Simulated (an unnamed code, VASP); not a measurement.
# TiO2 in VASP and in the unnamed code

```
CELL_PARAMETERS angstrom
4.68879 0.00000 0.00000
0.00000 4.68879 0.00000
0.00000 0.00000 2.91946
ATOMIC_POSITIONS crystal
Ti 0.00000 0.00000 0.00000
Ti 0.50000 0.50000 0.50000
O 0.30590 0.30590 0.00000
O 0.19410 0.80590 0.50000
O 0.80590 0.19410 0.50000
O 0.69410 0.69410 0.00000
```

Change from the starting cell: epitaxial_xy strain +2.0%.

Alike in both runs: task single point; functional HSE06; k mesh 4 × 4 × 6; no spin polarisation.

```csv
,VASP,unnamed code
version,VASP 6.6.1,unnamed code
potentials or method,"VASP PAW PBE potentials, release 64 (Ti_sv, O)","plane waves, PAW"
plane-wave cutoff (eV),520,420
occupations,"gaussian, width 0.01 eV",fixed
valence electrons in the cell,48,48
```

VASP gave:

* gap on the k mesh at the Fermi level (eV): 3.37
* pressure (GPa): -6.8
* traceless stress, the component that is largest in VASP (GPa): 4.49
* rms of the force components (eV/Å): 0.066

Q: Which values does the unnamed code return?

A: gap on the k mesh at the Fermi level (eV): 3.40; pressure (GPa): -7.5; traceless stress, the component that is largest in VASP (GPa): 4.25; rms of the force components (eV/Å): 0.087.

Atom by atom the forces differ by 0.021 eV/Å (rms over components). The unnamed code's warnings: stress exchange threshold loose, stress scf threshold loose.

Time and hardware:

|  | VASP | unnamed code |
| --- | --- | --- |
| wall time | not given | 37 s |
| run on | 4 cores (one MPI rank each) | 2 threads |
| processor | AMD EPYC 9R45 (Zen 5) | AMD EPYC 7R13 (Zen 3) |
| GPUs | none | 1 NVIDIA H100 GPU |
| launch command | `mpirun -np 4 vasp_std > vasp.out` | not recorded |

Each time is that of a single run on a host shared with other jobs, which can slow it. A run may also have computed things that aren't shown. The unnamed code was a development build.
